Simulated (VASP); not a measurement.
# TiAl (Pm-3m) in VASP: further runs, part 2 of 2

VASP 6.6.1. Earlier steps stand in the parts before.

## Step 3: Vibrations by perturbation theory, LDA

This run uses another cell than the first one, of 16.06 Å³/atom, 1.136 times its volume.

The input, INCAR:

```
SYSTEM = TiAl
ALGO = Normal
EDIFF = 1E-8
ENCUT = 520
IBRION = 8
ISIF = 2
ISMEAR = -1
LASPH = .True.
LCHARG = .False.
LREAL = .False.
LWAVE = .False.
NELM = 80
NSW = 1
PREC = Accurate
SIGMA = 0.05
```

The input, KPOINTS:

```
k-points
0
Gamma
  6 6 6
  0 0 0
```

The input, POSCAR:

```
TiAl
1.0
    3.1790640000      0.0000000000      0.0000000000
    0.0000000000      3.1790640000      0.0000000000
    0.0000000000      0.0000000000      3.1790640000
Ti Al
1 1
Direct
    0.0000000000      0.0000000000      0.0000000000
    0.5000000000      0.5000000000      0.5000000000
```

Potentials or basis: VASP PAW LDA potentials, release 64 (Ti_sv, Al).

Command:

```
$ cat potpaw_LDA.64/Ti_sv/POTCAR potpaw_LDA.64/Al/POTCAR > POTCAR
$ mpirun -np 1 vasp_std > vasp.out
```

OUTCAR:

```text
SYSTEM = TiAl
   EDIFF = 1E-8
   ENCUT = 520
   IBRION = 8
   ISIF = 2
   ISMEAR = -1
   LASPH = .True.
   LREAL = .False.
   NELM = 80
   NSW = 1
   PREC = Accurate

 ion  position               nearest neighbor table
   1  0.000  0.000  0.000-   2 2.75   2 2.75   2 2.75   2 2.75   2 2.75   2 2.75   2 2.75   2 2.75

   2  0.500  0.500  0.500-   1 2.75   1 2.75   1 2.75   1 2.75   1 2.75   1 2.75   1 2.75   1 2.75

  LATTYP: Found a simple cubic cell.
 ALAT       =     3.1790640000

  Lattice vectors:

 A1 = (   3.1790640000,   0.0000000000,   0.0000000000)
 A2 = (   0.0000000000,   3.1790640000,   0.0000000000)
 A3 = (   0.0000000000,   0.0000000000,   3.1790640000)

Analysis of symmetry for initial positions (statically):
=====================================================================
 Subroutine PRICEL returns:
 Original cell was already a primitive cell.

 Routine SETGRP: Setting up the symmetry group for a
 simple cubic supercell.

 Subroutine GETGRP returns: Found 48 space group operations
 (whereof 48 operations were pure point group operations)
 out of a pool of 48 trial point group operations.

The static configuration has the point symmetry O_h .

Analysis of symmetry for dynamics (positions and initial velocities):
=====================================================================
 Subroutine PRICEL returns:
 Original cell was already a primitive cell.

 Routine SETGRP: Setting up the symmetry group for a
 simple cubic supercell.

 Subroutine GETGRP returns: Found 48 space group operations
 (whereof 48 operations were pure point group operations)
 out of a pool of 48 trial point group operations.

The dynamic configuration has the point symmetry O_h .

 Subroutine INISYM returns: Found 48 space group operations
 (whereof 48 operations are pure point group operations),
 and found     1 'primitive' translations

----------------------------------------------------------------------------------------

                                     Primitive cell

  volume of cell :      32.1290

  direct lattice vectors                    reciprocal lattice vectors
     3.179064000  0.000000000  0.000000000     0.314557996  0.000000000  0.000000000
     0.000000000  3.179064000  0.000000000     0.000000000  0.314557996  0.000000000
     0.000000000  0.000000000  3.179064000     0.000000000  0.000000000  0.314557996

  length of vectors
     3.179064000  3.179064000  3.179064000     0.314557996  0.314557996  0.314557996

  position of ions in fractional coordinates (direct lattice)
     0.000000000  0.000000000  0.000000000
     0.500000000  0.500000000  0.500000000

  ion indices of the primitive-cell ions
   primitive index   ion index
                 1           1
                 2           2
[... 130 lines left out ...]
      5      -0.6723      2.00000
      6       7.1179      2.00000
      7       7.1179      2.00000
      8      10.2839      0.00000
      9      10.2839      0.00000
     10      10.2839      0.00000
     11      12.9391      0.00000
[... 254 lines left out ...]
  band No.  band energies     occupation
      1     -47.6085      2.00000
      2     -24.3702      2.00000
      3     -24.3702      2.00000
      4     -24.3702      2.00000
      5       5.4500      2.00000
      6       5.4500      2.00000
      7       5.4500      2.00000
      8       9.0839      0.00003
      9      11.5228      0.00000
     10      11.5229      0.00000
     11      11.5229      0.00000

------------------------ aborting loop because EDIFF is reached ----------------------------------------

  FORCE on cell =-STRESS in cart. coord.  units (eV):
  Direction    XX          YY          ZZ          XY          YZ          ZX
  --------------------------------------------------------------------------------------
  -------------------------------------------------------------------------------------
  Total       -1.1837859     -1.1837859     -1.1837859      0.0000000      0.0000000      0.0000000
  in kB      -59.0317875    -59.0317875    -59.0317875      0.0000000      0.0000000      0.0000000
  external PRESSURE =     -59.0317875 kB  Pullay stress =       0.0000000 kB

 VOLUME and BASIS-vectors are now :
 -----------------------------------------------------------------------------
  energy-cutoff  :      520.00
  volume of cell :       32.13
      direct lattice vectors                 reciprocal lattice vectors
     3.179064000  0.000000000  0.000000000     0.314557996  0.000000000  0.000000000
     0.000000000  3.179064000  0.000000000     0.000000000  0.314557996  0.000000000
     0.000000000  0.000000000  3.179064000     0.000000000  0.000000000  0.314557996

 POSITION                                       TOTAL-FORCE (eV/Angst)
 -----------------------------------------------------------------------------------
      0.00000      0.00000      0.00000         0.000000      0.000000      0.000000
      1.58953      1.58953      1.58953         0.000000      0.000000      0.000000
 -----------------------------------------------------------------------------------
    total drift:                                0.000000      0.000000      0.000000

  FREE ENERGIE OF THE ION-ELECTRON SYSTEM (eV)
  ---------------------------------------------------
  free  energy   TOTEN  =       -13.2780593761 eV

  energy  without entropy=      -13.2568808300  energy(sigma->0) =      -13.26747010

[... ionic steps 2 to 3 ...]

--------------------------------------- Ionic step        4  -------------------------------------------

------------------------ aborting loop because EDIFF is reached ----------------------------------------

[... ionic steps 5 to 6 ...]

--------------------------------------- Ionic step        7  -------------------------------------------

 Free energy of the ion-electron system (eV)
  ---------------------------------------------------
  ---------------------------------------------------
  free energy    TOTEN  =        -0.00606207 eV

  energy without entropy =       -0.00606207

------------------------ aborting loop because EDIFF is reached ----------------------------------------

 INTERNAL STRAIN TENSOR  FOR ION    2  DIRECTION 1   (eV/Angst):
 -----------------------------------------------------------------------------
    -0.05775  0.00000  0.00000
     0.00000  0.02895  0.00000
     0.00000  0.00000  0.02895

 INTERNAL STRAIN TENSOR FOR ION    2 for displacements in x,y,z  (eV/Angst):
          X           Y           Z          XY          YZ          ZX
  --------------------------------------------------------------------------------
  x     0.00000     0.00000     0.00000     0.00000     0.00000     0.00000
  y     0.00000     0.00000     0.00000     0.00000     0.00000     0.00000
  z     0.00000     0.00000     0.00000     0.00000     0.00000     0.00000

 SECOND DERIVATIVES (NOT SYMMETRIZED)
 ------------------------------------
               1X          1Y          1Z          2X          2Y          2Z
  1X    -5.759292   -0.000000   -0.000000    5.759292    0.000000    0.000000
  1Y     0.000000   -5.759292   -0.000000   -0.000000    5.759292    0.000000
  1Z     0.000000    0.000000   -5.759292   -0.000000   -0.000000    5.759292
  2X     5.751145    0.000000    0.000000   -5.751145   -0.000000    0.000000
  2Y     0.000000    5.751145   -0.000000   -0.000000   -5.751145    0.000000
  2Z     0.000000    0.000000    5.751145   -0.000000   -0.000000   -5.751145

 Eigenvectors and eigenvalues of the dynamical matrix
 ----------------------------------------------------

   1 f  =    9.027354 THz    56.720537 2PiTHz  301.120112 cm-1    37.334119 meV
             X         Y         Z           dx          dy          dz
      0.000000  0.000000  0.000000     0.004809   -0.377139   -0.467423
      1.589532  1.589532  1.589532    -0.006402    0.502044    0.622230
[... 21 lines left out ...]
   6 f/i=    0.003068 THz     0.019277 2PiTHz    0.102340 cm-1     0.012689 meV
             X         Y         Z           dx          dy          dz
      0.000000  0.000000  0.000000     0.120940   -0.231996   -0.755520
      1.589532  1.589532  1.589532     0.090851   -0.174277   -0.567552

--------------------------------------------------------------------------------------------------------

 ELASTIC MODULI CONTR FROM IONIC RELAXATION (kBar)
 Direction    XX          YY          ZZ          XY          YZ          ZX
 --------------------------------------------------------------------------------
 XX           0.0000      0.0000      0.0000      0.0000      0.0000      0.0000
 YY           0.0000      0.0000      0.0000      0.0000      0.0000      0.0000
 ZZ           0.0000      0.0000      0.0000      0.0000      0.0000      0.0000
 XY           0.0000      0.0000      0.0000      0.0000      0.0000      0.0000
 YZ           0.0000      0.0000      0.0000      0.0000      0.0000      0.0000
 ZX           0.0000      0.0000      0.0000      0.0000      0.0000      0.0000
 --------------------------------------------------------------------------------
```

OSZICAR:

```text
N       E                     dE             d eps       ncg     rms          rms(c)
DAV:   1     0.898763502697E+02    0.89876E+02   -0.74931E+03   440   0.140E+03
DAV:   2    -0.825668701661E+01   -0.98133E+02   -0.95856E+02   446   0.342E+02
DAV:   3    -0.146565432262E+02   -0.63999E+01   -0.61088E+01   697   0.778E+01
DAV:   4    -0.148999302279E+02   -0.24339E+00   -0.24188E+00   583   0.133E+01
[... 45 lines left out ...]
RMM:   8    -0.606207651246E-02   -0.86264E-06   -0.18218E-07  1812   0.177E-03    0.101E-04
RMM:   9    -0.606190127095E-02    0.17524E-06   -0.26752E-08  1854   0.757E-04    0.288E-05
RMM:  10    -0.606205970331E-02   -0.15843E-06   -0.10188E-07  1935   0.346E-04    0.103E-05
RMM:  11    -0.606207710852E-02   -0.17405E-07   -0.21249E-08  1905   0.160E-04    0.111E-05
RMM:  12    -0.606206968586E-02    0.74227E-08   -0.37027E-08  1973   0.789E-05    0.230E-06
 Linear response finished
```

It took 27 s on 1 thread of Intel Xeon Platinum 8488C (Sapphire Rapids), shared host; peak memory 0.17 GiB.

Results:

```yaml
Highest_phonon_frequency_at_Γ_LO-TO_splitting_left_out: 301 cm⁻¹
```

Phonon frequencies in cm⁻¹ (negative: imaginary):
| q point | frequencies |
| --- | --- |
| (0.000, 0.000, 0.000) | 0 0 0 301 301 301 |

Caveat: the cell wasn't relaxed at this level first, which shifts response properties.

## Step 4: Elastic constants, LDA

This run uses another cell than the first one, of 16.06 Å³/atom, 1.136 times its volume.

The input, INCAR:

```
PREC = Accurate ; ENCUT = 600
EDIFF = 1E-8 ; ISMEAR = -1
SIGMA = 0.05 ; LREAL = F
LASPH = T ; NELM = 60
ALGO = Normal ; ISIF = 3
LWAVE = F ; LCHARG = F
GGA = CA ; IBRION = 6
NFREE = 2 ; POTIM = 0.015
NSW = 1
```

The input, KPOINTS:

```
regular mesh
0
Gamma
  6 6 6
```

POSCAR is that of step 3.

Command:

```
$ cat potpaw_LDA.64/Ti_sv/POTCAR potpaw_LDA.64/Al/POTCAR > POTCAR
$ mpirun -np 1 vasp_std > vasp.out
```

Wall time 2.8 min (1 thread of Intel Xeon Platinum 8488C (Sapphire Rapids), shared host); peak memory 0.2 GiB.

Results (log left out):

| Item | Value |
| --- | --- |
| Elastic constants C11, C12, C44 | 63, 121, 66 GPa |
| Voigt bulk modulus | 102 GPa |
| Highest phonon frequency at Γ, LO-TO splitting left out | 301 cm⁻¹ |

Phonon frequencies in cm⁻¹ (negative: imaginary):
```csv
q point,frequencies
"(0.000, 0.000, 0.000)",0 0 0 301 301 301
```

Elastic tensor in Voigt notation (GPa, in the Cartesian axes of the cell as first typed):
```
 63 121 121   0   0   0
121  63 121   0   0   0
121 121  63   0   0   0
  0   0   0  66   0   0
  0   0   0   0  66   0
  0   0   0   0   0  66
```

Clamped-ion elastic tensor (GPa):
```
 63 121 121   0   0   0
121  63 121   0   0   0
121 121  63   0   0   0
  0   0   0  66   0   0
  0   0   0   0  66   0
  0   0   0   0   0  66
```

Pressure term: the cell is under a tension of 5.9 GPa (a pressure of −5.9 GPa), the mean of the first three numbers on OUTCAR's first "in kB" line. That line isn't among those quoted here. By the convention of its IBRION = 6 tables, VASP leaves the pressure out of the nine constants of the upper-left block (C11, C12, …, C33). The slopes of stress against strain, which give the moduli and decide stability, include it. So 5.9 GPa was taken from those nine, and the others, such as C44, are unchanged. That makes C11 63 GPa in place of 69, and the Voigt bulk modulus 102 GPa in place of 108.

Caveat: the cell is under stress, which shifts elastic constants; the elastic tensor has a negative eigenvalue, so either the cell is unstable as it stands or the mesh is too thin.
